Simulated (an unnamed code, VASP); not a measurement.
Tl: VASP beside the unnamed code

```
Tl
1.0
    -1.88277    1.88277    1.91189
     1.88277   -1.88277    1.91189
     1.88277    1.88277   -1.91189
Tl
1
Direct
  0.00000 0.00000 0.00000
```

Change from the starting cell: strain -0.030 along x and y, -0.015 along z, atoms carried along.

Alike in both runs: task single point; functional PBEsol; k mesh 18 × 18 × 18; occupations gaussian, width 0.15 eV; no spin polarisation.

```csv
,VASP,unnamed code
version,VASP 6.6.1,unnamed code
potentials or method,"VASP PAW PBE potentials, release 64 (Tl_d)","scalar-relativistic, plane waves, PAW"
plane-wave cutoff (eV),520,420
valence electrons in the cell,13,13
```

```csv
,VASP,unnamed code,unnamed code less VASP
gap on the k mesh at the Fermi level (eV),none,none,-
pressure (GPa),2.1,2.2,+0.04
"traceless stress, the component that is largest in VASP (GPa)",-0.14,-0.14,+0.001
```

VASP's potentials were made for PBE, not for PBEsol. A gap of «none» marks a metal or a gap that the smearing closes.

Spin-orbit coupling is off throughout.

Cost of the runs:

|  | VASP | unnamed code |
| --- | --- | --- |
| wall time | not given | 8.1 s |
| run on | 1 core | 1 thread |
| processor | Intel Xeon 6975P-C (Granite Rapids) | Arm Neoverse V1 |
| launch command | `mpirun -np 1 vasp_std > vasp.out` | `dft run input.yaml --threads 1 --pin off --max-ram 2560MiB --backend cpu --events-out ev --progress --plain --runs-dir out` |

Each time is that of a single run on a shared host, so it is rough. A time includes anything else that the run computed. The unnamed code was a development build. These times show the scale of the cost.
